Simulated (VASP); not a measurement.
# Ga4As3P (Pmm2) in VASP: a series of runs

The runs below take Ga4As3P through single point, with PBE.

All numbers are computed with VASP 6.6.1; they aren't measurements. Logs are shortened: lines on timing, memory, paths and dates and some standing lists are left out, and cuts for length are marked.

### 1 The cell of the first run

Symmetry: Pmm2, No. 25, orthorhombic system. The conventional cell has a = 4.022 Å, b = 8.040 Å, c = 5.677 Å, α = 90.00°, β = 90.00°, γ = 90.00°. Within 3.2 Å of P (site symmetry mm2) lie 4 Ga at 2.40 to 2.42 Å. Within 3.2 Å of Ga (site symmetry mm2) lie 2 P at 2.42 Å and 2 As at 2.48 Å. Ga (site symmetry m) has 1 P at 2.40 Å and 3 As at 2.48 to 2.49 Å within 3.2 Å. Ga (site symmetry mm2) has 4 As at 2.47 to 2.48 Å within 3.3 Å. As (site symmetry m) has 4 Ga at 2.47 to 2.48 Å within 3.3 Å. As (site symmetry mm2) has 4 Ga at 2.48 to 2.49 Å within 3.3 Å.

### 2 Single point, PBE

INCAR reads:

```
SYSTEM = Ga4As3P
ALGO = Normal ; EDIFF = 1E-6
ENCUT = 520 ; GGA = PE
ISIF = 2 ; ISMEAR = -1
LASPH = .TRUE. ; LCHARG = .FALSE.
LREAL = .FALSE. ; LWAVE = .FALSE.
NBANDS = 46 ; NELM = 60
PREC = Accurate ; SIGMA = 0.02
```

KPOINTS reads:

```
k-points
0
G
  6 4 4
  0 0 0
```

POSCAR reads:

```
Ga4As3P
1.0
    4.0218347799      0.0000000000      0.0000000000
    0.0000000000      8.0402074467      0.0000000000
    0.0000000000      0.0000000000      5.6765831005
P Ga As
1 4 3
Direct
    0.0000000000      0.0000000000     -0.0001010274
    0.5000000000      0.0000000000      0.7630251160
    0.0000000000      0.7572492904      0.2455226569
    0.5000000000      0.5000000000      0.7459070118
    0.0000000000      0.2427507096      0.2455226569
    0.5000000000      0.7539632490      0.4999669796
    0.0000000000      0.5000000000      0.0001896264
    0.5000000000      0.2460367510      0.4999669796
```

Potentials or basis: VASP PAW PBE potentials, release 64 (P, Ga_d, As).

The run is started by

```bash
$ cat potpaw_PBE.64/P/POTCAR potpaw_PBE.64/Ga_d/POTCAR potpaw_PBE.64/As/POTCAR > POTCAR
$ mpirun -np 1 vasp_std > vasp.out
```

OUTCAR:

```text
SYSTEM = Ga4As3P
   EDIFF = 1E-6
   ENCUT = 520
   GGA = PE
   ISIF = 2
   ISMEAR = -1
   LASPH = .TRUE.
   LREAL = .FALSE.
   NELM = 60
   PREC = Accurate

 ion  position               nearest neighbor table
   1  0.000  0.000  1.000-   3 2.40   5 2.40   2 2.42   2 2.42
   2  0.500  0.000  0.763-   1 2.42   1 2.42   8 2.48   6 2.48
   3  0.000  0.757  0.246-   1 2.40   6 2.48   6 2.48   7 2.49
   4  0.500  0.500  0.746-   6 2.47   8 2.47   7 2.48   7 2.48
   5  0.000  0.243  0.246-   1 2.40   8 2.48   8 2.48   7 2.49
   6  0.500  0.754  0.500-   4 2.47   3 2.48   3 2.48   2 2.48
   7  0.000  0.500  0.000-   4 2.48   4 2.48   5 2.49   3 2.49
   8  0.500  0.246  0.500-   4 2.47   5 2.48   5 2.48   2 2.48

  LATTYP: Found a simple orthorhombic cell.
 ALAT       =     4.0218347799
 B/A-ratio  =     1.4114411484
 C/A-ratio  =     1.9991391707

  Lattice vectors:

 A1 = (  -4.0218347799,   0.0000000000,   0.0000000000)
 A2 = (   0.0000000000,   0.0000000000,   5.6765831005)
 A3 = (   0.0000000000,   8.0402074467,   0.0000000000)

Analysis of symmetry for initial positions (statically):
=====================================================================
 Subroutine PRICEL returns:
 Original cell was already a primitive cell.

 Routine SETGRP: Setting up the symmetry group for a
 simple orthorhombic supercell.

 Subroutine GETGRP returns: Found  4 space group operations
 (whereof  4 operations were pure point group operations)
 out of a pool of  8 trial point group operations.

The static configuration has the point symmetry C_2v.

Analysis of symmetry for dynamics (positions and initial velocities):
=====================================================================
 Subroutine PRICEL returns:
 Original cell was already a primitive cell.

 Routine SETGRP: Setting up the symmetry group for a
 simple orthorhombic supercell.

 Subroutine GETGRP returns: Found  4 space group operations
 (whereof  4 operations were pure point group operations)
 out of a pool of  8 trial point group operations.

The dynamic configuration has the point symmetry C_2v.

 Subroutine INISYM returns: Found  4 space group operations
 (whereof  4 operations are pure point group operations),
 and found     1 'primitive' translations

----------------------------------------------------------------------------------------

                                     Primitive cell

  volume of cell :     183.5602

  direct lattice vectors                    reciprocal lattice vectors
     4.021834780  0.000000000  0.000000000     0.248642735  0.000000000  0.000000000
     0.000000000  8.040207447  0.000000000     0.000000000  0.124374900  0.000000000
     0.000000000  0.000000000  5.676583101     0.000000000  0.000000000  0.176162311

  length of vectors
     4.021834780  8.040207447  5.676583101     0.248642735  0.124374900  0.176162311

  position of ions in fractional coordinates (direct lattice)
     0.000000000  0.000000000  0.999898973
     0.500000000  0.000000000  0.763025116
     0.000000000  0.757249290  0.245522657
     0.500000000  0.500000000  0.745907012
     0.000000000  0.242750710  0.245522657
     0.500000000  0.753963249  0.499966980
     0.000000000  0.500000000  0.000189626
     0.500000000  0.246036751  0.499966980

  ion indices of the primitive-cell ions
   primitive index   ion index
                 1           1
                 2           2
                 3           3
                 4           4
                 5           5
                 6           6
                 7           7
                 8           8

----------------------------------------------------------------------------------------

 KPOINTS: k-points

Automatic generation of k-mesh.
 Grid dimensions read from file:
 generate k-points for:    6    4    4

 Generating k-lattice:

  Cartesian coordinates                     Fractional coordinates (reciprocal lattice)
     0.041440456  0.000000000  0.000000000     0.166666667  0.000000000  0.000000000
     0.000000000  0.031093725  0.000000000     0.000000000  0.250000000  0.000000000
     0.000000000  0.000000000  0.044040578     0.000000000  0.000000000  0.250000000

  Length of vectors
     0.041440456  0.031093725  0.044040578

  Shift w.r.t. Gamma in fractional coordinates (k-lattice)
     0.000000000  0.000000000  0.000000000

 Subroutine IBZKPT returns following result:
 ===========================================

 Found     36 irreducible k-points:

 Following reciprocal coordinates:
            Coordinates               Weight
  0.000000  0.000000  0.000000      1.000000
  0.166667  0.000000  0.000000      2.000000
  0.333333  0.000000  0.000000      2.000000
  0.500000  0.000000  0.000000      1.000000
  0.000000  0.250000  0.000000      2.000000
  0.166667  0.250000  0.000000      4.000000
[... 16 lines left out ...]
  0.333333  0.500000  0.250000      4.000000
  0.500000  0.500000  0.250000      2.000000
 [... further k-points ...]
   k-points           NKPTS =     36   k-points in BZ     NKDIM =     36   number of bands    NBANDS=     46
   number of dos      NEDOS =    301   number of ions     NIONS =      8
   total plane-waves  NPLWV =  75600
   dimension x,y,z NGX =    30 NGY =   60 NGZ =   42
   dimension x,y,z NGXF=    60 NGYF=  120 NGZF=   84
   ions per type =               1   4   3
   NGX,Y,Z   is equivalent  to a cutoff of  12.40, 12.41, 12.30 a.u.
   NGXF,Y,Z  is equivalent  to a cutoff of  24.80, 24.81, 24.60 a.u.
 SYSTEM =  Ga4As3P
   PREC   = accura    normal or accurate (medium, high low for compatibility)
   ISTART =      0    job   : 0-new  1-cont  2-samecut
   ICHARG =      2    charge: 1-file 2-atom 10-const
   ISPIN  =      1    spin polarized calculation?
   LNONCOLLINEAR =      F non collinear calculations
   LSORBIT =      F    spin-orbit coupling
   LASPH  =      T    aspherical Exc in radial PAW
   ENCUT  =  520.0 eV  38.22 Ry    6.18 a.u.   7.48 14.95 10.55*2*pi/ulx,y,z
   NELM   =     60;   NELMIN=  2; NELMDL= -5     # of ELM steps
   EDIFF  = 0.1E-05   stopping-criterion for ELM
   LREAL  =      F    real-space projection
   EDIFFG = 0.1E-04   stopping-criterion for IOM
   NSW    =      0    number of steps for IOM
   IBRION =     -1    ionic relax: 0-MD 1-quasi-New 2-CG
   NFREE  =      0    steps in history (QN), initial steepest desc. (CG)
   ISIF   =      2    stress and relaxation
   ISYM   =      2    0-nonsym 1-usesym 2-fastsym
   POTIM  = 0.5000    time-step for ionic-motion
   TEBEG  =    0.0;   TEEND  =   0.0 temperature during run
   PSTRESS=    0.0 pullay stress
   NELECT =      72.0000    total number of electrons
   NUPDOWN=      -1.0000    fix difference up-down
   EMIN   =  10.00;   EMAX   =-10.00  energy-range for DOS
   EFERMI =   0.00;   METHOD = LEGACY
   ISMEAR =    -1;   SIGMA  =   0.02  broadening in eV -4-tet -1-fermi 0-gaus
   EFERMI_NEDOS =   21; number of points for ismear=-14 and -15
   IALGO  =     38    algorithm
   IMIX   =      4    mixing-type and parameters
     AMIX     =   0.40;   BMIX     =  1.00
     AMIX_MAG =   1.60;   BMIX_MAG =  1.00
  volume/ion in A,a.u.               =      22.95       154.84
  Fermi-wavevector in a.u.,A,eV,Ry     =   1.198375  2.264601 19.539371  1.436103
  Thomas-Fermi vector in A             =   2.334266
   LORBIT       =      0    0 simple, 1 ext, 2 COOP (PROOUT), +10 PAW based schemes
   GGA     = PE    functional components
   LHFCALC =     F    Hartree Fock is set to
   AEXX    =    0.0000 exact exchange contribution
   IVDW    =     0    specifies the selected vdW correction
   LEPSILON=     F    determine dielectric tensor
   LRPA    =     F    only Hartree local field effects (RPA)
 non-spin polarized calculation
  energy-cutoff  :      520.00
  volume of cell :      183.56
 maximum number of plane-waves:      4988
 NGX is ok and might be reduce to    30
   NGX = 15   NGY = 29   NGZ = 21

 number of electron      72.0000025 magnetization

 Free energy of the ion-electron system (eV)
  ---------------------------------------------------
  ext. energy  EPLUGINS =         0.00000000
  ---------------------------------------------------
  free energy    TOTEN  =       -33.89278240 eV

  energy without entropy =      -33.89278230  energy(sigma->0) =      -33.89278235

 E-fermi :   3.9762     XC(G=0):  -9.4579

 val. band max:        3.7355431802   @ k =   0.0000   0.0000   0.0000
 cond. band min:       4.2076652944   @ k =   0.0000   0.0000   0.0000
 fundamental gap:      0.4721221141
 Fermi energy:         3.9762223492

 k-point     1 :       0.0000    0.0000    0.0000
  band No.  band energies     occupation
      1     -11.0846      2.00000
      2     -11.0567      2.00000
      3     -11.0366      2.00000
      4     -11.0003      2.00000
      5     -10.9861      2.00000
      6     -10.9827      2.00000
[... 38 lines left out ...]
     45       9.2003      0.00000
     46       9.2067      0.00000

 k-point     2 :       0.1667    0.0000    0.0000
  band No.  band energies     occupation
      1     -11.0807      2.00000
      2     -11.0640      2.00000
      3     -11.0444      2.00000
      4     -11.0034      2.00000
      5     -10.9822      2.00000
      6     -10.9800      2.00000
[... 38 lines left out ...]
     45       7.6943      0.00000
     46       8.3498      0.00000

 k-point     3 :       0.3333    0.0000    0.0000
  band No.  band energies     occupation
      1     -11.0804      2.00000
      2     -11.0786      2.00000
      3     -11.0510      2.00000
      4     -11.0179      2.00000
      5     -10.9792      2.00000
      6     -10.9746      2.00000
[... 38 lines left out ...]
     45       9.1687      0.00000
     46       9.4659      0.00000

 k-point     4 :       0.5000    0.0000    0.0000
  band No.  band energies     occupation
      1     -11.0858      2.00000
      2     -11.0848      2.00000
      3     -11.0470      2.00000
      4     -11.0306      2.00000
      5     -10.9784      2.00000
      6     -10.9706      2.00000
[... 920 lines left out ...]
     45       8.8693      0.00000
     46       8.9315      0.00000

 k-point    23 :       0.3333    0.5000    0.2500
  band No.  band energies     occupation
      1     -11.0747      2.00000
      2     -11.0692      2.00000
      3     -11.0452      2.00000
      4     -11.0273      2.00000
      5     -10.9827      2.00000
      6     -10.9725      2.00000
[... 38 lines left out ...]
     45       9.1245      0.00000
     46       9.1614      0.00000

 k-point    24 :       0.5000    0.5000    0.2500
  band No.  band energies     occupation
      1     -11.0782      2.00000
      2     -11.0736      2.00000
      3     -11.0530      2.00000
      4     -11.0318      2.00000
      5     -10.9804      2.00000
      6     -10.9730      2.00000
[... 38 lines left out ...]
     45       9.7283      0.00000
     46       9.9293      0.00000

 [... further k-points ...]

------------------------ aborting loop because EDIFF is reached ----------------------------------------

  FORCE on cell =-STRESS in cart. coord.  units (eV):
  Direction    XX          YY          ZZ          XY          YZ          ZX
  --------------------------------------------------------------------------------------
  -------------------------------------------------------------------------------------
  Total        0.1607389      0.1549160      0.1544450      0.0000000      0.0000000      0.0000000
  in kB        1.4029849      1.3521607      1.3480499      0.0000000      0.0000000      0.0000000
  external PRESSURE =       1.3677318 kB  Pullay stress =       0.0000000 kB

 VOLUME and BASIS-vectors are now :
 -----------------------------------------------------------------------------
  energy-cutoff  :      520.00
  volume of cell :      183.56
      direct lattice vectors                 reciprocal lattice vectors
     4.021834780  0.000000000  0.000000000     0.248642735  0.000000000  0.000000000
     0.000000000  8.040207447  0.000000000     0.000000000  0.124374900  0.000000000
     0.000000000  0.000000000  5.676583101     0.000000000  0.000000000  0.176162311

 POSITION                                       TOTAL-FORCE (eV/Angst)
 -----------------------------------------------------------------------------------
      0.00000      0.00000      5.67601        -0.000000      0.000000      0.001967
      2.01092      0.00000      4.33138        -0.000000      0.000000      0.013343
      0.00000      6.08844      1.39373        -0.000000      0.011689     -0.007713
      2.01092      4.02010      4.23420        -0.000000      0.000000     -0.000178
      0.00000      1.95177      1.39373        -0.000000     -0.011689     -0.007713
      2.01092      6.06202      2.83810        -0.000000      0.000786      0.000038
      0.00000      4.02010      0.00108        -0.000000      0.000000      0.000217
      2.01092      1.97819      2.83810         0.000000     -0.000786      0.000038
 -----------------------------------------------------------------------------------
    total drift:                                0.000000      0.000000     -0.000043

  FREE ENERGIE OF THE ION-ELECTRON SYSTEM (eV)
  ---------------------------------------------------
  free  energy   TOTEN  =       -33.8927824003 eV

  energy  without entropy=      -33.8927822970  energy(sigma->0) =      -33.89278235
```

Wall time 3.8 min (1 thread of Intel Xeon Platinum 8375C at 2.90GHz (Ice Lake), shared host); peak memory 0.41 GiB.

Results:

| Property | Result |
| --- | --- |
| Free energy | -33.8928 eV |
| Pressure | 0.1 GPa |
| Largest force | 0.014 eV/Å |
| Band gap on the k mesh | 0.47 eV, direct |

Forces on the atoms (eV/Å):
```
P    0.000  0.000  0.002
Ga   0.000  0.000  0.013
Ga   0.000  0.012 -0.008
Ga   0.000  0.000  0.000
Ga   0.000 -0.012 -0.008
As   0.000  0.001  0.000
As   0.000  0.000  0.000
As   0.000 -0.001  0.000
```

Levels at points of the mesh, in eV from the valence-band top:
```tsv
k point	band 33	band 34	band 35	band 36	band 37	band 38	band 39	band 40
(0.00, 0.00, 0.00)	-1.05	-0.04	-0.03	0.00	0.47	1.53	1.63	2.61
(0.50, 0.00, 0.00)	-2.55	-2.50	-1.30	-1.05	1.43	1.67	1.69	1.69
(0.00, 0.50, 0.00)	-1.36	-1.25	-0.42	-0.14	1.76	2.15	2.25	2.26
(0.50, 0.50, 0.00)	-2.49	-2.36	-2.34	-2.24	2.55	2.61	2.71	2.71
(0.00, 0.00, 0.50)	-1.12	-1.11	-1.06	-0.97	0.98	1.00	1.93	2.11
(0.50, 0.00, 0.50)	-1.25	-1.11	-1.09	-0.96	1.00	1.02	4.38	4.39
(0.00, 0.50, 0.50)	-1.55	-1.28	-1.24	-1.23	2.02	2.24	2.26	2.27
(0.50, 0.50, 0.50)	-1.96	-1.89	-1.81	-1.75	2.87	2.88	3.07	3.08
```

Expect the measured gap to be larger: semilocal functionals such as PBE lack the derivative discontinuity.

### 3 Single point, PBE

This run uses another cell than the first one, of 22.09 Å³/atom, 0.963 times its volume.

INCAR reads:

```
ALGO = Normal
EDIFF = 1E-6
ENCUT = 520
GGA = PE
ISIF = 2
ISMEAR = -1
LASPH = True
LCHARG = True
LELF = True
LREAL = False
LVHAR = True
LWAVE = False
NBANDS = 46
NELM = 60
PREC = Accurate
SIGMA = 0.02
```

KPOINTS reads:

```
k-points
0
Gamma
  6 4 6
```

POSCAR reads:

```
Ga4As3P
1.0
    3.9703273764      0.0000000000      0.0000000000
    0.0000000000      7.9380511619      0.0000000000
    0.0000000000      0.0000000000      5.6066590795
P Ga As
1 4 3
Direct
    0.0000000000      0.0000000000     -0.0000724647
    0.5000000000      0.0000000000      0.7623229516
    0.0000000000      0.7567433926      0.2457707999
    0.5000000000      0.5000000000      0.7460645278
    0.0000000000      0.2432566074      0.2457707999
    0.5000000000      0.7537233582      0.4999858221
    0.0000000000      0.5000000000      0.0001717412
    0.5000000000      0.2462766418      0.4999858221
```

Potentials or basis: VASP PAW PBE potentials, release 64 (P, Ga_d, As).

The run is started by

```bash
$ cat potpaw_PBE.64/P/POTCAR potpaw_PBE.64/Ga_d/POTCAR potpaw_PBE.64/As/POTCAR > POTCAR
$ mpirun -np 1 vasp_std > vasp.out
```

Run time: 5 min. Hardware: 1 thread of Intel Xeon Platinum 8375C at 2.90GHz (Ice Lake), shared host; peak memory 0.47 GiB.

The run converged. Its results:

```
Free energy            : -33.8322 eV
Pressure               : 2.9 GPa
Largest force          : 0.078 eV/Å
Band gap on the k mesh : 0.76 eV, direct
```

Forces on the atoms (eV/Å):
```
P    0.000  0.000 -0.012
Ga   0.000  0.000  0.078
Ga   0.000  0.044 -0.037
Ga   0.000  0.000 -0.005
Ga   0.000 -0.044 -0.037
As   0.000  0.006  0.000
As   0.000  0.000  0.015
As   0.000 -0.006  0.000
```

Levels at points of the mesh, in eV from the valence-band top:
```csv
k point,band 32,band 33,band 34,band 35,band 36,band 37,band 38,band 39,band 40,band 41
"(0.00, 0.00, 0.00)",-1.38,-1.11,-0.04,-0.03,0.00,0.76,1.47,1.62,2.69,2.91
"(0.50, 0.00, 0.00)",-2.71,-2.68,-2.63,-1.36,-1.11,1.36,1.59,1.67,1.67,2.68
"(0.00, 0.50, 0.00)",-2.14,-1.43,-1.33,-0.43,-0.15,1.77,2.13,2.41,2.44,4.03
"(0.50, 0.50, 0.00)",-2.97,-2.62,-2.49,-2.47,-2.37,2.54,2.61,2.71,2.72,3.17
"(0.00, 0.00, 0.50)",-1.59,-1.19,-1.17,-1.12,-1.02,1.08,1.11,1.92,2.08,3.27
"(0.50, 0.00, 0.50)",-3.36,-1.30,-1.17,-1.14,-1.02,1.10,1.12,4.48,4.49,4.51
"(0.00, 0.50, 0.50)",-1.76,-1.62,-1.35,-1.32,-1.30,2.12,2.36,2.37,2.39,4.10
"(0.50, 0.50, 0.50)",-3.15,-2.05,-1.99,-1.92,-1.86,2.99,3.00,3.19,3.20,4.10
```
